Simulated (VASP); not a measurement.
Input of a VASP 6.6.1 run:

Contents of POSCAR:

```
Si2Sn
1.0
    4.1203575851      0.0000000000      0.0000000000
   -2.0601787926      3.5683343414      0.0000000000
    0.0000000000      0.0000000000     10.0845230503
Si Sn
4 2
Direct
    0.6666666667      0.3333333333      0.5349450954
    0.3333333333      0.6666666667      0.2321865222
    0.3333333333      0.6666666667      0.4650549046
    0.6666666667      0.3333333333      0.7678134778
    0.0000000000      0.0000000000      0.8600596211
    0.0000000000      0.0000000000      0.1399403789
```

Contents of INCAR.step1:

```
SYSTEM = Si2Sn
ALGO     = Normal         ! electronic algorithm
EDIFF    = 1E-5           ! SCF threshold, eV
ENCUT    = 550            ! plane-wave cutoff, eV
GGA      = PE             ! functional
GGA_COMPAT= .False.      
ISMEAR   = -1             ! smearing method
LASPH    = .True.         ! aspherical terms in the spheres
LCHARG   = .False.        ! write CHGCAR
LREAL    = .False.        ! projectors in reciprocal space
LWAVE    = .True.         ! write WAVECAR
NBANDS   = 31             ! bands
NELM     = 120            ! most SCF steps
PREC     = Accurate       ! precision mode
SIGMA    = 0.02           ! smearing width, eV
```

Contents of INCAR.step2:

```
SYSTEM = Si2Sn
ALGO     = Normal         ! electronic algorithm
EDIFF    = 1E-6           ! SCF threshold, eV
ENCUT    = 550            ! plane-wave cutoff, eV
GGA_COMPAT= .False.      
ISIF     = 2              ! what is computed and relaxed
ISMEAR   = -1             ! smearing method
ISTART   = 1            
LASPH    = .True.         ! aspherical terms in the spheres
LCHARG   = .False.        ! write CHGCAR
LMIXTAU  = .True.       
LREAL    = .False.        ! projectors in reciprocal space
LWAVE    = .False.        ! write WAVECAR
METAGGA  = R2SCAN         ! meta-GGA
NBANDS   = 31             ! bands
NELM     = 120            ! most SCF steps
PREC     = Accurate       ! precision mode
SIGMA    = 0.02           ! smearing width, eV
```

The input KPOINTS:

```
k-points
0
Gamma
  6 6 2
  0 0 0
```

Potentials or basis: VASP PAW PBE potentials, release 64 (Si, Sn_d).

Launch:

```sh
$ cat potpaw_PBE.64/Si/POTCAR potpaw_PBE.64/Sn_d/POTCAR > POTCAR
$ cp INCAR.step1 INCAR
$ mpirun -np 1 vasp_std > vasp.out
$ cp INCAR.step2 INCAR
$ mpirun -np 1 vasp_std > vasp.out
```

(1) Estimate the largest force.

(2) Predict the band gap on the k mesh.

(3) Estimate the pressure.

## Answers

(1) 0.014 eV/Å.

(2) 0.31 eV.

(3) -0.2 GPa.

Caveat: the PAW data sets were made with another functional, which shifts forces and pressure a little; spin-orbit coupling is left out, which moves the levels of the heavy elements.

The r2SCAN single point behind this (6 atoms in its input) took 3.9 min on one MPI rank of Intel Xeon (Emerald Rapids). The host was shared with other jobs.
